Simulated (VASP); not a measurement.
# ScSi2 (P6/mmm) in VASP: a series of runs

Aim: see how the results for ScSi2 move with the level of theory and the settings. Levels: r2SCAN, PBE, PBE0, PBE+D3(BJ)+U. Tasks: relaxation of cell and atoms, single point.

Program: VASP 6.6.1. These are calculated values, not measurements. Logs are shortened: lines on timing, memory, paths and dates and some standing lists are left out, and cuts for length are marked.

## (1) The cell of the first run

It takes space group P6/mmm (No. 191, hexagonal). Conventional cell: a = 3.660 Å, b = 3.660 Å, c = 3.870 Å, α = 90.00°, β = 90.00°, γ = 120.00°. Within 3.9 Å of Sc (site symmetry 6/mmm) lie 12 Si at 2.87 Å and 8 Sc at 3.66 to 3.87 Å. Within 2.9 Å of Si (site symmetry -6m2) lie 3 Si at 2.11 Å and 6 Sc at 2.87 Å.

## (2) Relaxation of cell and atoms, r2SCAN, target pressure 20 GPa, at which the enthalpy is minimised

The input, POSCAR:

```
ScSi2
1.0
    3.6600000000      0.0000000000      0.0000000000
   -1.8300000000      3.1696529779      0.0000000000
    0.0000000000      0.0000000000      3.8700000000
Sc Si
1 2
Direct
    0.0000000000      0.0000000000      0.0000000000
    0.6666666667      0.3333333333      0.5000000000
    0.3333333333      0.6666666667      0.5000000000
```

The input, INCAR.step1:

```
SYSTEM = ScSi2
PREC = Accurate
ENCUT = 600
ISMEAR = -1
SIGMA = 0.05
LREAL = .FALSE.
LASPH = .TRUE.
NELM = 100
GGA = PE
ALGO = Normal
EDIFF = 1E-4
LWAVE = .TRUE.
LCHARG = .FALSE.
```

The input, INCAR.step2:

```
SYSTEM = ScSi2
PREC = Accurate
ENCUT = 600
EDIFF = 1E-7
ISMEAR = -1
SIGMA = 0.05
LREAL = .FALSE.
LASPH = .TRUE.
NELM = 100
ALGO = Normal
ISIF = 3
LWAVE = .FALSE.
LCHARG = .FALSE.
METAGGA = R2SCAN
LMIXTAU = .TRUE.
IBRION = 2
NSW = 60
EDIFFG = -0.01
PSTRESS = 200.0
ISTART = 1
```

The input, KPOINTS:

```
Automatic mesh
0
G
  8 8 7
  0 0 0
```

Potentials or basis: VASP PAW PBE potentials, release 64 (Sc_sv, Si).

The run is started by

```
> cat potpaw_PBE.64/Sc_sv/POTCAR potpaw_PBE.64/Si/POTCAR > POTCAR
> cp INCAR.step1 INCAR
> mpirun -np 1 vasp_std > vasp.out
> cp INCAR.step2 INCAR
> mpirun -np 1 vasp_std > vasp.out
```

OUTCAR:

```text
SYSTEM = ScSi2
   PREC = Accurate
   ENCUT = 600
   EDIFF = 1E-7
   ISMEAR = -1
   LREAL = .FALSE.
   LASPH = .TRUE.
   NELM = 100
   ISIF = 3
   METAGGA = R2SCAN
   IBRION = 2
   NSW = 60
   EDIFFG = -0.01
   PSTRESS = 200.0
   ISTART = 1

 ion  position               nearest neighbor table
   1  0.000  0.000  0.000-   2 2.87   3 2.87   2 2.87   3 2.87   2 2.87   2 2.87   3 2.87   3 2.87
                             2 2.87   2 2.87   3 2.87   3 2.87
   2  0.667  0.333  0.500-   3 2.11   3 2.11   3 2.11   1 2.87   1 2.87   1 2.87   1 2.87   1 2.87
                             1 2.87
   3  0.333  0.667  0.500-   2 2.11   2 2.11   2 2.11   1 2.87   1 2.87   1 2.87   1 2.87   1 2.87
                             1 2.87

  LATTYP: Found a hexagonal cell.
 ALAT       =     3.6600000000
 C/A-ratio  =     1.0573770492

  Lattice vectors:

 A1 = (   3.6600000000,   0.0000000000,   0.0000000000)
 A2 = (  -1.8300000000,   3.1696529779,   0.0000000000)
 A3 = (   0.0000000000,   0.0000000000,   3.8700000000)

Analysis of symmetry for initial positions (statically):
=====================================================================
 Subroutine PRICEL returns:
 Original cell was already a primitive cell.

 Routine SETGRP: Setting up the symmetry group for a
 hexagonal supercell.

 Subroutine GETGRP returns: Found 24 space group operations
 (whereof 24 operations were pure point group operations)
 out of a pool of 24 trial point group operations.

The static configuration has the point symmetry D_6h.

Analysis of symmetry for dynamics (positions and initial velocities):
=====================================================================
 Subroutine PRICEL returns:
 Original cell was already a primitive cell.

 Routine SETGRP: Setting up the symmetry group for a
 hexagonal supercell.

 Subroutine GETGRP returns: Found 24 space group operations
 (whereof 24 operations were pure point group operations)
 out of a pool of 24 trial point group operations.

The dynamic configuration has the point symmetry D_6h.

 Subroutine INISYM returns: Found 24 space group operations
 (whereof 24 operations are pure point group operations),
 and found     1 'primitive' translations

----------------------------------------------------------------------------------------

                                     Primitive cell

  volume of cell :      44.8956

  direct lattice vectors                    reciprocal lattice vectors
     3.660000000  0.000000000  0.000000000     0.273224044  0.157745975  0.000000000
    -1.830000000  3.169652978  0.000000000     0.000000000  0.315491950  0.000000000
     0.000000000  0.000000000  3.870000000     0.000000000  0.000000000  0.258397933

  length of vectors
     3.660000000  3.660000000  3.870000000     0.315491950  0.315491950  0.258397933

  position of ions in fractional coordinates (direct lattice)
     0.000000000  0.000000000  0.000000000
     0.666666667  0.333333333  0.500000000
     0.333333333  0.666666667  0.500000000

  ion indices of the primitive-cell ions
   primitive index   ion index
                 1           1
                 2           2
                 3           3

----------------------------------------------------------------------------------------

 KPOINTS: Automatic mesh

Automatic generation of k-mesh.
 Grid dimensions read from file:
 generate k-points for:    8    8    7

 Generating k-lattice:

  Cartesian coordinates                     Fractional coordinates (reciprocal lattice)
     0.034153005  0.019718247  0.000000000     0.125000000 -0.000000000  0.000000000
     0.000000000  0.039436494  0.000000000     0.000000000  0.125000000  0.000000000
     0.000000000  0.000000000  0.036913990     0.000000000  0.000000000  0.142857143

  Length of vectors
     0.039436494  0.039436494  0.036913990

  Shift w.r.t. Gamma in fractional coordinates (k-lattice)
     0.000000000  0.000000000  0.000000000

 Subroutine IBZKPT returns following result:
 ===========================================

 Found     40 irreducible k-points:

 Following reciprocal coordinates:
            Coordinates               Weight
  0.000000  0.000000  0.000000      1.000000
  0.125000 -0.000000  0.000000      6.000000
  0.250000 -0.000000  0.000000      6.000000
  0.375000  0.000000  0.000000      6.000000
  0.500000 -0.000000  0.000000      3.000000
  0.125000  0.125000  0.000000      6.000000
[... 16 lines left out ...]
  0.250000 -0.000000  0.285714     12.000000
  0.375000  0.000000  0.285714     12.000000
 [... further k-points ...]
   k-points           NKPTS =     40   k-points in BZ     NKDIM =     40   number of bands    NBANDS=     13
   number of dos      NEDOS =    301   number of ions     NIONS =      3
   total plane-waves  NPLWV =  28800
   dimension x,y,z NGX =    30 NGY =   30 NGZ =   32
   dimension x,y,z NGXF=    60 NGYF=   60 NGZF=   64
   ions per type =               1   2
   NGX,Y,Z   is equivalent  to a cutoff of  13.63, 13.63, 13.75 a.u.
   NGXF,Y,Z  is equivalent  to a cutoff of  27.25, 27.25, 27.49 a.u.
 SYSTEM =  ScSi2
   PREC   = accura    normal or accurate (medium, high low for compatibility)
   ISTART =      1    job   : 0-new  1-cont  2-samecut
   ICHARG =      0    charge: 1-file 2-atom 10-const
   ISPIN  =      1    spin polarized calculation?
   LNONCOLLINEAR =      F non collinear calculations
   LSORBIT =      F    spin-orbit coupling
   LASPH  =      T    aspherical Exc in radial PAW
   ENCUT  =  600.0 eV  44.10 Ry    6.64 a.u.   7.31  7.31  7.73*2*pi/ulx,y,z
   NELM   =    100;   NELMIN=  2; NELMDL=  0     # of ELM steps
   EDIFF  = 0.1E-06   stopping-criterion for ELM
   LREAL  =      F    real-space projection
   EDIFFG = -.1E-01   stopping-criterion for IOM
   NSW    =     60    number of steps for IOM
   IBRION =      2    ionic relax: 0-MD 1-quasi-New 2-CG
   NFREE  =      1    steps in history (QN), initial steepest desc. (CG)
   ISIF   =      3    stress and relaxation
   ISYM   =      2    0-nonsym 1-usesym 2-fastsym
   POTIM  = 0.5000    time-step for ionic-motion
   TEBEG  =    0.0;   TEEND  =   0.0 temperature during run
   PSTRESS=  200.0 pullay stress
   NELECT =      19.0000    total number of electrons
   NUPDOWN=      -1.0000    fix difference up-down
   EMIN   =  10.00;   EMAX   =-10.00  energy-range for DOS
   EFERMI =   0.00;   METHOD = LEGACY
   ISMEAR =    -1;   SIGMA  =   0.05  broadening in eV -4-tet -1-fermi 0-gaus
   EFERMI_NEDOS =   21; number of points for ismear=-14 and -15
   IALGO  =     38    algorithm
   IMIX   =      4    mixing-type and parameters
     AMIX     =   0.40;   BMIX     =  1.00
     AMIX_MAG =   1.60;   BMIX_MAG =  1.00
  volume/ion in A,a.u.               =      14.97       100.99
  Fermi-wavevector in a.u.,A,eV,Ry     =   1.229112  2.322685 20.554542  1.510716
  Thomas-Fermi vector in A             =   2.364012
   LORBIT       =      0    0 simple, 1 ext, 2 COOP (PROOUT), +10 PAW based schemes
   METAGGA = R2SCAN    functional components
   LHFCALC =     F    Hartree Fock is set to
   AEXX    =    0.0000 exact exchange contribution
   IVDW    =     0    specifies the selected vdW correction
   LEPSILON=     F    determine dielectric tensor
   LRPA    =     F    only Hartree local field effects (RPA)
 conjugate gradient relaxation of ions
 non-spin polarized calculation
  energy-cutoff  :      600.00
  volume of cell :       44.90
 maximum number of plane-waves:      1533
 NGX is ok and might be reduce to    30

--------------------------------------- Ionic step        1  -------------------------------------------

 number of electron      19.0000000 magnetization

 Free energy of the ion-electron system (eV)
  ---------------------------------------------------
  ext. energy  EPLUGINS =         0.00000000
  ---------------------------------------------------
  free energy    TOTEN  =       -29.24565123 eV

  energy without entropy =      -29.23260919  energy(sigma->0) =      -29.23913021

------------------------ aborting loop because EDIFF is reached ----------------------------------------

  FORCE on cell =-STRESS in cart. coord.  units (eV):
  Direction    XX          YY          ZZ          XY          YZ          ZX
  --------------------------------------------------------------------------------------
  -------------------------------------------------------------------------------------
  Total       10.2343112     10.2343112      0.3233932      0.0000000      0.0000000     -0.0000000
  in kB      365.2291518    365.2291518     11.5408464      0.0000000      0.0000000     -0.0000000
  external PRESSURE =      47.3330500 kB  Pullay stress =     200.0000000 kB
[... 100 lines left out ...]
  energy  without entropy=      -29.8785853828  energy(sigma->0) =      -29.88829165

  enthalpy is  TOTEN    =       -24.0389146649 eV   P V=        5.8590832522

 E-fermi :  10.1500     XC(G=0): -12.3810

 val. band max:       10.0919805484   @ k =   0.2500  -0.0000   0.2857
 cond. band min:      10.1501008276   @ k =   0.2500   0.1250   0.2857
 fundamental gap:      0.0581202792
 Fermi energy:        10.1499955553

 k-point     1 :       0.0000    0.0000    0.0000
  band No.  band energies     occupation
      1     -41.0883      2.00000
      2     -18.8688      2.00000
      3     -18.8688      2.00000
      4     -18.7309      2.00000
      5      -4.4405      2.00000
      6       5.3729      2.00000
      7       5.3729      2.00000
      8       8.4682      2.00000
      9       9.1156      2.00000
     10       9.1477      2.00000
     11      10.5767      0.00039
     12      10.5767      0.00039
     13      12.5149      0.00000
[... 356 lines left out ...]
      2     -18.9353      2.00000
      3     -18.9034      2.00000
      4     -18.8657      2.00000
      5      -1.8429      2.00000
      6       1.4484      2.00000
      7       4.8745      2.00000
      8       5.5664      2.00000
      9       7.2649      2.00000
     10       9.8833      1.99040
     11      11.1803      0.00000
     12      13.1305      0.00000
     13      13.3091      0.00000

 [... further k-points ...]

[... ionic steps 4 to 7 ...]

--------------------------------------- Ionic step        8  -------------------------------------------

 number of electron      19.0000001 magnetization

------------------------ aborting loop because EDIFF is reached ----------------------------------------
[... 73 lines left out ...]
--------------------------------------- Ionic step       10  -------------------------------------------

 number of electron      19.0000001 magnetization

 Free energy of the ion-electron system (eV)
  ---------------------------------------------------
  ext. energy  EPLUGINS =         0.00000000
  ---------------------------------------------------
  free energy    TOTEN  =       -29.60695181 eV

  energy without entropy =      -29.59056065  energy(sigma->0) =      -29.59875623

 E-fermi :   9.7613     XC(G=0): -12.1932

 val. band max:        9.7604619503   @ k =   0.2500   0.1250   0.2857
 cond. band min:       9.7955233186   @ k =   0.2500  -0.0000   0.2857
 fundamental gap:      0.0350613683
 Fermi energy:         9.7612958277

 k-point     1 :       0.0000    0.0000    0.0000
  band No.  band energies     occupation
      1     -41.6536      2.00000
      2     -19.4110      2.00000
      3     -19.4110      2.00000
      4     -19.3078      2.00000
      5      -4.6560      2.00000
      6       5.1708      2.00000
      7       5.1708      2.00000
      8       8.1230      2.00000
      9       8.3329      2.00000
     10       8.8373      2.00000
     11      10.2127      0.00024
     12      10.2127      0.00024
     13      11.9517      0.00000
[... 402 lines left out ...]
  energy  without entropy=      -29.5905606482  energy(sigma->0) =      -29.59875623

  enthalpy is  TOTEN    =       -24.2128356232 eV   P V=        5.3941161830

 reached required accuracy - stopping structural energy minimisation
```

Wall time 7.9 min (1 thread of Intel Xeon 6975P-C (Granite Rapids), shared host); peak memory 0.2 GiB.

What came out:

```
Free energy                                                : -29.6070 eV
Relaxed volume                                             : 14.40 Å³/atom
Relaxed cell                                               : a = 3.861 Å, b = 3.861 Å, c = 3.347 Å, α = 90.00°, β = 90.00°, γ = 120.00°
Space group after relaxing (to 0.1 Å)                      : P6/mmm (No. 191)
Energy change on relaxing (the run minimises the enthalpy) : -120.4 meV/atom
Ionic steps                                                : 10
Pressure after relaxing                                    : 20.0 GPa
Band gap on the k mesh                                     : zero (an odd number of electrons rules out a gap without spin polarisation)
```

The path:
```tsv
step	energy change (eV)	largest force (eV/Å)	pressure (GPa)	volume (Å³)
1	0.0000	0.0000	24.73	44.90
2	-0.6993	0.0000	6.98	47.43
3	-0.6523	0.0000	9.63	46.94
4	-0.1370	0.0000	25.98	41.67
5	-0.3491	0.0000	20.54	43.12
6	-0.3396	0.0000	20.81	43.04
7	-0.3906	0.0000	18.96	43.45
8	-0.3639	0.0000	19.93	43.23
9	-0.3644	0.0000	19.92	43.24
10	-0.3613	0.0000	19.97	43.21
```

Final structure:
```
CELL_PARAMETERS angstrom
3.86087 0.00000 0.00000
-1.93043 3.34361 0.00000
0.00000 0.00000 3.34735
ATOMIC_POSITIONS crystal
Sc 0.00000 0.00000 0.00000
Si 0.66667 0.33333 0.50000
Si 0.33333 0.66667 0.50000
```

Caveat: the cell is relaxed towards a set pressure, so the run minimises the enthalpy, not the energy; the PAW data sets were made with another functional, which shifts forces and pressure a little; an odd number of electrons without spin polarisation forces a metal; a magnetic or distorted state may lie lower.

[end of part 1 of 3]

The gap in the log of VASP goes by the Fermi energy; the results here count the filled bands.